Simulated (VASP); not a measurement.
Here is a VASP 6.6.1 calculation.

INCAR

```
ALGO     = All            # electronic algorithm
EDIFF    = 1E-7           # SCF threshold, eV
EDIFFG   = -0.08          # ionic threshold
ENCUT    = 800            # plane-wave cutoff, eV
GGA      = PE             # functional
GGA_COMPAT= False        
IBRION   = 2              # ionic algorithm
ISEARCH  = 1            
ISIF     = 3              # what is computed and relaxed
ISMEAR   = 0              # smearing method
KPAR     = 4            
LASPH    = True           # aspherical terms in the spheres
LCHARG   = False          # write CHGCAR
LREAL    = False          # projectors in reciprocal space
LWAVE    = False          # write WAVECAR
NELM     = 300            # most SCF steps
NELMIN   = 4            
NSW      = 36             # ionic steps
PREC     = Accurate       # precision mode
SIGMA    = 0.2            # smearing width, eV
```

Contents of KPOINTS:

```
k-points
0
Gamma
  4 4 3
```

File POSCAR:

```
YLu2O4
1.0
    3.9491908600      0.0000000000      0.0000000000
    0.0000000000      3.9491908600      0.0000000000
    0.0000000000      0.0000000000      6.6279298300
Y Lu O
1 2 4
Direct
    0.0000000000      0.0000000000      0.0000000000
    0.5000000000      0.5000000000      0.2867431200
    0.5000000000      0.5000000000      0.7132568800
    0.5000000000      0.5000000000      0.5000000000
    0.5000000000      0.5000000000      0.0000000000
    0.0000000000      0.5000000000      0.0000000000
    0.5000000000      0.0000000000      0.0000000000
```

Potentials or basis: VASP PAW PBE potentials, release 64 (Y_sv, Lu, O).

Command:

```console
$ cat potpaw_PBE.64/Y_sv/POTCAR potpaw_PBE.64/Lu/POTCAR potpaw_PBE.64/O/POTCAR > POTCAR
$ mpirun -np 4 vasp_std > vasp.out
```

Question: Predict the band gap on the k mesh.

Answer: Zero (an odd number of electrons rules out a gap without spin polarisation).

Question: What does it give for the relaxed cell?

Answer: a = 4.576 Å, b = 4.576 Å, c = 8.154 Å, α = 90.00°, β = 90.00°, γ = 90.00°.

Question: What does it give for the space group after relaxing (to 0.1 Å)?

Answer: P4/mmm (No. 123).

Final structure:
```
Y Lu O
1.0
     4.57643    0.00000    0.00000
     0.00000    4.57643    0.00000
     0.00000    0.00000    8.15366
Y Lu O
1 2 4
Cartesian
  0.0000 4.5764 0.0000
  2.2882 2.2882 6.1278
  2.2882 2.2882 2.0259
  2.2882 2.2882 4.0768
  2.2882 2.2882 0.0000
  0.0000 2.2882 0.0000
  2.2882 4.5764 0.0000
```

Caveat: the k points lie up to 0.34 Å⁻¹ apart in the final cell, too coarse for converged energies and pressures of a metal; spin-orbit coupling is left out, which moves the levels of the heavy elements; an odd number of electrons without spin polarisation forces a metal; a magnetic or distorted state may lie lower.

Cost: the PBE cell relaxation behind this (7 atoms in its input) took 53 min of wall time on 4 MPI ranks of Intel Xeon Platinum 8488C (Sapphire Rapids). The host was shared with other jobs, which can slow a run.
